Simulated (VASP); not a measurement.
**Al15TeN15 (a cell with a defect): single point with PBE**

Al15TeN15 (a cell with a defect):

```xyz
31
Lattice="6.2595 0.0000 0.0000 -3.1298 5.4209 0.0000 0.0000 0.0000 10.0348" Properties=species:S:1:pos:R:3 pbc="T T T"
Al    1.5422    0.9147    2.2400
Al    1.6222    0.8683    7.5197
Al    0.0067    1.7996    9.8332
Al   -0.0086    3.6029    2.5059
Al   -1.5229    4.3332    5.0856
Al    0.0594    3.5753    7.5496
Al   -1.5393    4.4832   10.0077
Al    4.6972    0.9124    2.5084
Al    3.3075    1.8582    5.0863
Al    4.7583    0.8687    7.5464
Al    3.1712    1.7970   10.0074
Al    3.1356    3.6108    2.5429
Al    1.5235    4.5365    4.9751
Al    3.1511    3.5981    7.5373
Al    1.5853    4.5031   10.0654
Te    0.9692    1.2446    4.6381
N    -0.0346    1.8205    1.7248
N     1.6239    0.8667    9.4634
N     0.0588    1.7746    7.3404
N    -0.0302    3.7810    4.3174
N    -1.5689    4.4803    1.8397
N     0.0287    3.6626    9.4499
N    -1.5070    4.4363    7.0020
N     4.5304    0.8386    4.3197
N     3.1597    1.8301    1.8394
N     4.6639    0.8484    9.4456
N     3.2263    1.7912    7.0017
N     3.1007    3.6278    4.4439
N     1.5971    4.4970    1.8931
N     3.1298    3.6097    9.4220
N     1.6111    4.4874    6.9261
```

```
Program             : VASP 6.6.1
Task                : single point
Functional          : PBE
Potentials or basis : VASP PAW PBE potentials, release 64 (Al, Te, N)
Cutoff              : 520 eV
k mesh              : 2 × 2 × 2, shifted
Occupations         : fermi-dirac, width 0.01 eV
Spin                : no spin polarisation
```

The largest force is 0.901 eV/Å.

Forces in eV/Å, atoms in the order of the input:
```
Al   0.188 -0.081 -0.231
Al   0.124 -0.082 -0.073
Al  -0.128  0.068 -0.115
Al   0.128  0.010 -0.069
Al  -0.075 -0.020 -0.008
Al   0.099 -0.113 -0.045
Al  -0.098  0.103 -0.096
Al   0.033 -0.115 -0.075
Al  -0.020  0.077 -0.018
Al   0.161 -0.025 -0.049
Al  -0.151  0.030 -0.094
Al   0.105 -0.073 -0.128
Al  -0.331  0.186 -0.099
Al   0.177 -0.107 -0.064
Al  -0.141  0.073 -0.103
Te  -0.503  0.284  0.309
N   -0.177  0.150  0.026
N    0.217 -0.126  0.153
N   -0.245  0.074  0.428
N    0.210  0.002 -0.001
N   -0.201  0.128  0.077
N    0.204 -0.121  0.034
N   -0.162  0.107  0.072
N    0.108 -0.167 -0.010
N   -0.231  0.058  0.088
N    0.225 -0.101  0.060
N   -0.155  0.118  0.070
N    0.770 -0.446 -0.138
N   -0.084  0.040  0.163
N    0.153 -0.067  0.064
N   -0.201  0.135 -0.130
```

Levels at points of the mesh, in eV from the Fermi level:
| k point | band 60 | band 61 | band 62 | band 63 | band 64 | band 65 | band 66 | band 67 | band 68 | band 69 |
| --- | --- | --- | --- | --- | --- | --- | --- | --- | --- | --- |
| (0.25, 0.25, 0.25) | -3.46 | -3.01 | -2.22 | -1.95 | -0.72 | 2.24 | 2.79 | 2.88 | 2.97 | 3.15 |

Wall time 7.6 min on 1 thread of Intel(R) Xeon(R) Platinum 8488C (Sapphire Rapids), on a shared host, peak memory 0.55 GiB.

Caveat: the k points lie up to 0.58 Å⁻¹ apart; the cell carries a net charge on a neutralising background, which shifts energy and pressure; the cell is charged against a uniform background, so pressure and absolute levels hang on convention; spin-orbit coupling is left out, which moves the levels of the heavy elements.
